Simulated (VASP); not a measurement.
Input of a VASP 6.6.1 run:

Contents of INCAR:

```
SYSTEM = KF
  PREC = Accurate
  ENCUT = 600
  EDIFF = 1E-8
  ISMEAR = 0
  SIGMA = 0.01
  LREAL = .FALSE.
  LASPH = .TRUE.
  NELM = 80
  ALGO = Normal
  ISIF = 3
  LWAVE = .FALSE.
  LCHARG = .FALSE.
  GGA = PS
  NBANDS = 15
  IBRION = 6
  NFREE = 2
  POTIM = 0.015
  NSW = 1
```

Contents of KPOINTS:

```
Automatic mesh
0
G
  8 8 8
  0 0 0
```

Contents of POSCAR:

```
KF
1.0
    0.0000000000      2.4451625073      2.4451625073
    2.4451625073      0.0000000000      2.4451625073
    2.4451625073      2.4451625073      0.0000000000
K F
1 1
Direct
    0.0000000000      0.0000000000      0.0000000000
    0.5000000000      0.5000000000      0.5000000000
```

Potentials or basis: VASP PAW PBE potentials, release 64 (K_sv, F).

Launch:

```console
$ cat potpaw_PBE.64/K_sv/POTCAR potpaw_PBE.64/F/POTCAR > POTCAR
$ mpirun -np 1 vasp_std > vasp.out
```

(1) What does it give for the elastic constants C11, C12, C44?

(2) What does it give for the Voigt bulk modulus?

(3) What does it give for the highest phonon frequency at Γ, LO-TO splitting left out?

## Answers

(1) 230, 37, 4 GPa.

(2) 102 GPa.

(3) 313 cm⁻¹.

Note on the elastic constants: the cell is under a pressure of 15.5 GPa, the mean of the first three numbers on the first "in kB" line of OUTCAR. VASP's IBRION = 6 tables leave the pressure out of the nine constants of the upper-left block (C11, C12, …, C33). This is a convention, and it matters only for a stressed cell: the moduli and the test of stability need the slopes of stress against strain, which include it. So 15.5 GPa was added to those nine, and the others, such as C44, are unchanged. That makes C11 230 GPa in place of 215, and the Voigt bulk modulus 102 GPa in place of 86.

Caveat: the cell is under stress, which shifts elastic constants; the PAW data sets were made with another functional, which shifts forces and pressure a little.

The PBEsol elastic-constant run behind this (2 atoms in its input) needed 9.3 min (wall time) on one MPI rank of Intel Xeon Platinum 8488C (Sapphire Rapids). The host was shared with other jobs.
